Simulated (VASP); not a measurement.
Wanted: the native input for a VASP 6.6.1 run.

* Task: single point
* Functional: PBE
* Potentials or basis: VASP PAW PBE potentials, release 64 (Si, Te)
* Cutoff: 500 eV
* k mesh: 4 × 4 × 4
* Occupations: gaussian, width 0.1 eV
* Spin: no spin polarisation
* Dipole correction: no
* Further INCAR settings: ALGO = Normal; EDIFF = 1e-06; NBANDS = 19

The structure of Si4Te lies in POSCAR:

```
Si4Te
1.0
   -3.1495644854      3.1495644854      3.1495644854
    3.1495644854     -3.1495644854      3.1495644854
    3.1495644854      3.1495644854     -3.1495644854
Si Te
4 1
Direct
    0.4964489875      0.4964489875      0.4964489875
    0.5035510125      0.0000000000      0.0000000000
    0.0000000000      0.0000000000      0.5035510125
    0.0000000000      0.5035510125      0.0000000000
    0.0000000000      0.0000000000      0.0000000000
```

The cell was generated, and may not be a known phase.

These files were run (other wordings do the same):

INCAR

```
ALGO = Normal ; EDIFF = 1E-6
ENCUT = 500 ; GGA = PE
GGA_COMPAT = False ; ISIF = 2
ISMEAR = 0 ; LASPH = True
LCHARG = False ; LREAL = False
LWAVE = False ; NBANDS = 19
NELM = 120 ; PREC = Accurate
SIGMA = 0.1
```

KPOINTS

```
k-points
0
Gamma
  4 4 4
```

Potentials or basis: VASP PAW PBE potentials, release 64 (Si, Te).

Launch:

```console
$ cat potpaw_PBE.64/Si/POTCAR potpaw_PBE.64/Te/POTCAR > POTCAR
$ mpirun -np 1 vasp_std > vasp.out
```

It gave:

```yaml
Pressure: 0.1 GPa
Largest_force: 0.039 eV/Å
Band_gap_on_the_k_mesh: zero (bands 11 and 12 overlap by 0.65 eV)
```

Caveat: spin-orbit coupling is left out, which moves the levels of the heavy elements.

It took 17 s on 1 thread of Intel Xeon 8481C, on a shared host, peak memory 0.24 GiB.
